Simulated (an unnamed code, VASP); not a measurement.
# One calculation of Ir, two programs

The input INCAR:

```
ALGO = Normal ; EDIFF = 1E-6
ENCUT = 520 ; GGA = CA
ISIF = 2 ; ISMEAR = -1
LASPH = T ; LCHARG = F
LREAL = F ; LWAVE = F
NBANDS = 10 ; NELM = 60
PREC = Accurate ; SIGMA = 0.01
```

The input KPOINTS:

```
k-points
0
Gamma
  14 14 14
```

File POSCAR:

```
Ir
1.0
    0.0000000000      1.9060927672      1.9060927672
    1.9060927672      0.0000000000      1.9060927672
    1.9060927672      1.9060927672      0.0000000000
Ir
1
Direct
    0.0000000000      0.0000000000      0.0000000000
```

Input for the unnamed code:

```yaml
crystal:
  lattice:
    - [0.0, 1.9060927672, 1.9060927672]
    - [1.9060927672, 0.0, 1.9060927672]
    - [1.9060927672, 1.9060927672, 0.0]
  atoms:
    - { symbol: Ir, position: [0.0, 0.0, 0.0] }
hamiltonian:
  xc: lda
  pseudopotentials:
    kind: paw
    paw:
      Ir: "pseudopotentials/Ir.paw"
basis:
  ecutwfc: 420
  fft_grid_basis: typed
kpoints:
  mp_grid: { grid: [14, 14, 14], shift: [0, 0, 0] }
magnetization:
  spin_polarized: false
scf:
  occupations: { method: fermi_dirac, width: 0.01 }
  lower_state_search: "off"
output:
  stress: true
```

Alike in both runs: task single point; functional LDA; k mesh 14 × 14 × 14; occupations fermi-dirac, width 0.01 eV; no spin polarisation.

|  | VASP | unnamed code |
| --- | --- | --- |
| version | VASP 6.6.1 | unnamed code |
| potentials or method | VASP PAW LDA potentials, release 64 (Ir), cutoff 520 eV | plane waves (420 eV) with PAW, scalar-relativistic |
| valence electrons in the cell | 9 | 17 |

The unnamed code gave:

- pressure (GPa): -0.2

Which values does VASP return?

Pressure (GPa): 2.4.

LDA's correlation is that of Perdew and Zunger in VASP and of Perdew and Wang (1992) in the unnamed code. VASP's potentials hold 9 valence electrons a cell and the unnamed code's 17, so a difference there can come from the potentials and not from the codes.

Neither program's run includes spin-orbit coupling.

Time and hardware:

|  | unnamed code | VASP |
| --- | --- | --- |
| wall time | 0.62 s | not given |
| run on | 2 threads | 1 core |
| processor | Arm Neoverse V2 | Intel Xeon 6975P-C |
| launch command | `dft run input.yaml --threads 2 --pin off --max-ram 5120MiB --backend cpu --events-out ev --progress --plain --runs-dir out` | `mpirun -np 1 vasp_std > vasp.out` |

Each time is that of a single run on a shared host, so it is rough. A run may also have computed things that aren't shown. The unnamed code was a development build. These times show the scale of the cost.
